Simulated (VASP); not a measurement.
# As2Se (C2/m) in VASP: single point with PBE

Aim: the single point of As2Se with PBE.

All numbers are computed with VASP 6.6.1; they aren't measurements. Logs are shortened: lines on timing, memory, paths and dates and some standing lists are left out, and cuts for length are marked.

### 1 The cell of the first run

The structure is monoclinic, space group C2/m (No. 12). Conventional cell: a = 6.965 Å, b = 3.787 Å, c = 4.959 Å, α = 90.00°, β = 95.88°, γ = 90.00°. As (site symmetry m) has 3 As at 2.58 to 2.70 Å and 3 Se at 2.72 to 3.19 Å within 3.4 Å. Se (site symmetry 2/m) has 6 As at 2.72 to 3.19 Å within 3.6 Å.

The cell was generated, and may not be a known phase.

### 2 Single point, PBE

Contents of INCAR:

```
SYSTEM = As2Se
  PREC = Accurate
  ENCUT = 500
  EDIFF = 1E-6
  ISMEAR = 0
  SIGMA = 0.1
  LREAL = .False.
  LASPH = .True.
  NELM = 120
  ALGO = Normal
  ISIF = 2
  LWAVE = .False.
  LCHARG = .False.
  GGA = PE
  NBANDS = 15
  GGA_COMPAT = .False.
```

Contents of KPOINTS:

```
regular mesh
0
Gamma
  6 6 4
  0 0 0
```

Contents of POSCAR:

```
As2Se
1.0
    3.4826851429     -1.8936082144      0.0000000000
    3.4826851429      1.8936082144      0.0000000000
   -0.5081928212      0.0000000000      4.9333159066
As Se
2 1
Direct
    0.6451936738      0.6451936738      0.8574844770
    0.3548063262      0.3548063262      0.1425155230
    0.0000000000      0.0000000000      0.5000000000
```

Potentials or basis: VASP PAW PBE potentials, release 64 (As, Se).

Started as:

```bash
$ cat potpaw_PBE.64/As/POTCAR potpaw_PBE.64/Se/POTCAR > POTCAR
$ mpirun -np 1 vasp_std > vasp.out
```

OUTCAR:

```text
SYSTEM = As2Se
   PREC = Accurate
   ENCUT = 500
   EDIFF = 1E-6
   ISMEAR = 0
   LREAL = .False.
   LASPH = .True.
   NELM = 120
   ISIF = 2
   GGA = PE

 ion  position               nearest neighbor table
   1  0.645  0.645  0.857-   2 2.58   2 2.70   2 2.70   3 2.72   3 2.72
   2  0.355  0.355  0.143-   1 2.58   1 2.70   1 2.70   3 2.72   3 2.72
   3  0.000  0.000  0.500-   1 2.72   1 2.72   2 2.72   2 2.72

  LATTYP: Found a base centered monoclinic cell.
 ALAT       =     6.9653702858
 B/A-ratio  =     0.5437207605
 C/A-ratio  =     0.7120112379
 COS(beta)  =    -0.1024701728

  Lattice vectors:

 A1 = (   3.4826851429,  -1.8936082144,   0.0000000000)
 A2 = (   3.4826851429,   1.8936082144,   0.0000000000)
 A3 = (  -0.5081928212,   0.0000000000,   4.9333159066)

Analysis of symmetry for initial positions (statically):
=====================================================================
 Subroutine PRICEL returns:
 Original cell was already a primitive cell.

 Routine SETGRP: Setting up the symmetry group for a
 base centered monoclinic supercell.

 Subroutine GETGRP returns: Found  4 space group operations
 (whereof  4 operations were pure point group operations)
 out of a pool of  4 trial point group operations.

The static configuration has the point symmetry C_2h.

Analysis of symmetry for dynamics (positions and initial velocities):
=====================================================================
 Subroutine PRICEL returns:
 Original cell was already a primitive cell.

 Routine SETGRP: Setting up the symmetry group for a
 base centered monoclinic supercell.

 Subroutine GETGRP returns: Found  4 space group operations
 (whereof  4 operations were pure point group operations)
 out of a pool of  4 trial point group operations.

The dynamic configuration has the point symmetry C_2h.

 Subroutine INISYM returns: Found  4 space group operations
 (whereof  4 operations are pure point group operations),
 and found     1 'primitive' translations

----------------------------------------------------------------------------------------

                                     Primitive cell

  volume of cell :      65.0689

  direct lattice vectors                    reciprocal lattice vectors
     3.482685143 -1.893608214  0.000000000     0.143567385 -0.264046172  0.014789224
     3.482685143  1.893608214  0.000000000     0.143567385  0.264046172  0.014789224
    -0.508192821  0.000000000  4.933315907     0.000000000  0.000000000  0.202703419

  length of vectors
     3.964195741  3.964195741  4.959421920     0.300916427  0.300916427  0.202703419

  position of ions in fractional coordinates (direct lattice)
     0.645193674  0.645193674  0.857484477
     0.354806326  0.354806326  0.142515523
     0.000000000  0.000000000  0.500000000

  ion indices of the primitive-cell ions
   primitive index   ion index
                 1           1
                 2           2
                 3           3

----------------------------------------------------------------------------------------

 KPOINTS: regular mesh

Automatic generation of k-mesh.
 Grid dimensions read from file:
 generate k-points for:    6    6    4

 Generating k-lattice:

  Cartesian coordinates                     Fractional coordinates (reciprocal lattice)
     0.023927898 -0.044007695  0.002464871     0.166666667  0.000000000 -0.000000000
     0.023927898  0.044007695  0.002464871     0.000000000  0.166666667 -0.000000000
     0.000000000  0.000000000  0.050675855     0.000000000  0.000000000  0.250000000

  Length of vectors
     0.050152738  0.050152738  0.050675855

  Shift w.r.t. Gamma in fractional coordinates (k-lattice)
     0.000000000  0.000000000  0.000000000

 Subroutine IBZKPT returns following result:
 ===========================================

 Found     47 irreducible k-points:

 Following reciprocal coordinates:
            Coordinates               Weight
  0.000000  0.000000  0.000000      1.000000
  0.166667  0.000000  0.000000      4.000000
  0.333333  0.000000  0.000000      4.000000
  0.500000  0.000000  0.000000      2.000000
  0.166667  0.166667  0.000000      2.000000
  0.333333  0.166667  0.000000      4.000000
[... 16 lines left out ...]
 -0.333333  0.166667  0.250000      4.000000
 -0.166667  0.166667  0.250000      4.000000
 [... further k-points ...]
   k-points           NKPTS =     47   k-points in BZ     NKDIM =     47   number of bands    NBANDS=     15
   number of dos      NEDOS =    301   number of ions     NIONS =      3
   total plane-waves  NPLWV =  32400
   dimension x,y,z NGX =    30 NGY =   30 NGZ =   36
   dimension x,y,z NGXF=    60 NGYF=   60 NGZF=   72
   ions per type =               2   1
   NGX,Y,Z   is equivalent  to a cutoff of  12.58, 12.58, 12.07 a.u.
   NGXF,Y,Z  is equivalent  to a cutoff of  25.16, 25.16, 24.14 a.u.
 SYSTEM =  As2Se
   PREC   = accura    normal or accurate (medium, high low for compatibility)
   ISTART =      0    job   : 0-new  1-cont  2-samecut
   ICHARG =      2    charge: 1-file 2-atom 10-const
   ISPIN  =      1    spin polarized calculation?
   LNONCOLLINEAR =      F non collinear calculations
   LSORBIT =      F    spin-orbit coupling
   LASPH  =      T    aspherical Exc in radial PAW
   ENCUT  =  500.0 eV  36.75 Ry    6.06 a.u.   7.23  7.23  9.04*2*pi/ulx,y,z
   NELM   =    120;   NELMIN=  2; NELMDL= -5     # of ELM steps
   EDIFF  = 0.1E-05   stopping-criterion for ELM
   LREAL  =      F    real-space projection
   EDIFFG = 0.1E-04   stopping-criterion for IOM
   NSW    =      0    number of steps for IOM
   IBRION =     -1    ionic relax: 0-MD 1-quasi-New 2-CG
   NFREE  =      0    steps in history (QN), initial steepest desc. (CG)
   ISIF   =      2    stress and relaxation
   ISYM   =      2    0-nonsym 1-usesym 2-fastsym
   POTIM  = 0.5000    time-step for ionic-motion
   TEBEG  =    0.0;   TEEND  =   0.0 temperature during run
   PSTRESS=    0.0 pullay stress
   NELECT =      16.0000    total number of electrons
   NUPDOWN=      -1.0000    fix difference up-down
   EMIN   =  10.00;   EMAX   =-10.00  energy-range for DOS
   EFERMI =   0.00;   METHOD = LEGACY
   ISMEAR =     0;   SIGMA  =   0.10  broadening in eV -4-tet -1-fermi 0-gaus
   EFERMI_NEDOS =   21; number of points for ismear=-14 and -15
   IALGO  =     38    algorithm
   IMIX   =      4    mixing-type and parameters
     AMIX     =   0.40;   BMIX     =  1.00
     AMIX_MAG =   1.60;   BMIX_MAG =  1.00
  volume/ion in A,a.u.               =      21.69       146.37
  Fermi-wavevector in a.u.,A,eV,Ry     =   1.025629  1.938158 14.312178  1.051915
  Thomas-Fermi vector in A             =   2.159480
   LORBIT       =      0    0 simple, 1 ext, 2 COOP (PROOUT), +10 PAW based schemes
   GGA     = PE    functional components
   LHFCALC =     F    Hartree Fock is set to
   AEXX    =    0.0000 exact exchange contribution
   IVDW    =     0    specifies the selected vdW correction
   LEPSILON=     F    determine dielectric tensor
   LRPA    =     F    only Hartree local field effects (RPA)
 non-spin polarized calculation
 Gauss-broadening in eV      SIGMA  =   0.10
  energy-cutoff  :      500.00
  volume of cell :       65.07
 maximum number of plane-waves:      1662
 NGX is ok and might be reduce to    30

 number of electron      16.0000002 magnetization

 Free energy of the ion-electron system (eV)
  ---------------------------------------------------
  ext. energy  EPLUGINS =         0.00000000
  ---------------------------------------------------
  free energy    TOTEN  =       -12.59045054 eV

  energy without entropy =      -12.58518306  energy(sigma->0) =      -12.58781680

 E-fermi :   4.9421     XC(G=0): -10.0133

 val. band max:        4.9412327641   @ k =  -0.3333  -0.0000   0.2500
 cond. band min:       4.9711136027   @ k =   0.1667   0.1667   0.2500
 fundamental gap:      0.0298808386
 Fermi energy:         4.9420625928

 k-point     1 :       0.0000    0.0000    0.0000
  band No.  band energies     occupation
      1     -10.1898      2.00000
      2      -6.2036      2.00000
      3      -4.0727      2.00000
      4       2.4306      2.00000
      5       2.8957      2.00000
      6       3.4485      2.00000
      7       3.6378      2.00000
      8       3.8093      2.00000
      9       4.5089      2.00000
     10       6.8639      0.00000
     11       8.4764      0.00000
     12       8.5855      0.00000
     13      11.3330      0.00000
     14      12.3640      0.00000
     15      13.2627      0.00000

 k-point     2 :       0.1667    0.0000    0.0000
  band No.  band energies     occupation
      1      -9.8904      2.00000
      2      -6.2008      2.00000
      3      -3.9963      2.00000
      4       0.5855      2.00000
      5       1.6283      2.00000
      6       2.2265      2.00000
      7       4.1984      2.00000
      8       5.5116      0.00000
      9       6.4627      0.00000
     10       6.8242      0.00000
     11       7.3083      0.00000
     12       7.9594      0.00000
     13      10.7820      0.00000
     14      11.8176      0.00000
     15      12.6422      0.00000

 k-point     3 :       0.3333    0.0000    0.0000
  band No.  band energies     occupation
      1      -9.0492      2.00000
      2      -6.4282      2.00000
      3      -4.2558      2.00000
      4      -0.2011      2.00000
      5       0.3683      2.00000
      6       1.4624      2.00000
      7       3.5475      2.00000
      8       4.4826      2.00000
      9       6.2845      0.00000
     10       6.8722      0.00000
     11       7.3093      0.00000
     12       9.4756      0.00000
     13      10.4288      0.00000
     14      12.5720      0.00000
     15      14.1019      0.00000

 k-point     4 :       0.5000    0.0000    0.0000
  band No.  band energies     occupation
      1      -8.2070      2.00000
      2      -7.0531      2.00000
      3      -4.5285      2.00000
      4      -0.1204      2.00000
      5       0.7897      2.00000
      6       1.2146      2.00000
      7       1.5290      2.00000
      8       4.3943      2.00000
      9       6.0653      0.00000
     10       7.0332      0.00000
     11       7.0526      0.00000
     12       9.0162      0.00000
     13      12.2010      0.00000
     14      14.9860      0.00000
     15      15.0751      0.00000
[... 307 lines left out ...]
 k-point    22 :       0.5000    0.1667    0.2500
  band No.  band energies     occupation
      1      -8.3179      2.00000
      2      -6.6386      2.00000
      3      -5.1991      2.00000
      4      -0.1483      2.00000
      5       0.2676      2.00000
      6       1.8088      2.00000
      7       2.9764      2.00000
      8       3.2734      2.00000
      9       5.0669      0.07749
     10       7.4398      0.00000
     11       9.3929      0.00000
     12      11.2171      0.00000
     13      11.3869      0.00000
     14      12.6144      0.00000
     15      14.8346      0.00000

 k-point    23 :      -0.3333    0.1667    0.2500
  band No.  band energies     occupation
      1      -8.1794      2.00000
      2      -6.7779      2.00000
      3      -4.8967      2.00000
      4      -1.2541      2.00000
      5       0.6537      2.00000
      6       1.7581      2.00000
      7       2.3530      2.00000
      8       4.4443      2.00000
      9       5.7939      0.00000
     10       7.2876      0.00000
     11       9.0950      0.00000
     12       9.2370      0.00000
     13      11.7180      0.00000
     14      12.3020      0.00000
     15      15.3255      0.00000

 k-point    24 :      -0.1667    0.1667    0.2500
  band No.  band energies     occupation
      1      -9.0043      2.00000
      2      -6.9292      2.00000
      3      -3.9806      2.00000
      4      -0.2420      2.00000
      5       1.1983      2.00000
      6       1.9901      2.00000
      7       3.1135      2.00000
      8       3.9628      2.00000
      9       6.3980      0.00000
     10       7.1263      0.00000
     11       8.0967      0.00000
     12       9.2598      0.00000
     13      11.0902      0.00000
     14      11.7949      0.00000
     15      13.7812      0.00000

 [... further k-points ...]
[... 5 lines left out ...]
  --------------------------------------------------------------------------------------
  -------------------------------------------------------------------------------------
  Total        0.1976244      0.1596988      0.1456985      0.0000000      0.0000000      0.0968609
  in kB        4.8660641      3.9322312      3.5875041      0.0000000      0.0000000      2.3849861
  external PRESSURE =       4.1285998 kB  Pullay stress =       0.0000000 kB

 VOLUME and BASIS-vectors are now :
 -----------------------------------------------------------------------------
  energy-cutoff  :      500.00
  volume of cell :       65.07
      direct lattice vectors                 reciprocal lattice vectors
     3.482685143 -1.893608214  0.000000000     0.143567385 -0.264046172  0.014789224
     3.482685143  1.893608214  0.000000000     0.143567385  0.264046172  0.014789224
    -0.508192821  0.000000000  4.933315907     0.000000000  0.000000000  0.202703419

 POSITION                                       TOTAL-FORCE (eV/Angst)
 -----------------------------------------------------------------------------------
      4.05825      0.00000      4.23024         0.018858      0.000000     -0.012404
      2.39893      0.00000      0.70307        -0.018858      0.000000      0.012404
     -0.25410      0.00000      2.46666         0.000000      0.000000      0.000000
 -----------------------------------------------------------------------------------
    total drift:                                0.000000      0.000000      0.000000

  FREE ENERGIE OF THE ION-ELECTRON SYSTEM (eV)
  ---------------------------------------------------
  free  energy   TOTEN  =       -12.5904505401 eV

  energy  without entropy=      -12.5851830640  energy(sigma->0) =      -12.58781680
```

It took 62 s on 1 thread of Intel Xeon 8481C, shared host; peak memory 0.2 GiB.

Results:

```
Free energy            : -12.5905 eV
Pressure               : 0.4 GPa
Largest force          : 0.023 eV/Å
Band gap on the k mesh : zero (bands 8 and 9 overlap by 3.35 eV)
```

Forces on the atoms (eV/Å):
```
As   0.019  0.000 -0.012
As  -0.019  0.000  0.012
Se   0.000  0.000  0.000
```

Stress tensor (GPa, compression positive):
```
0.49 0.00 0.24
0.00 0.39 0.00
0.24 0.00 0.36
```

The gap in the log of VASP goes by the Fermi energy; the results here count the filled bands.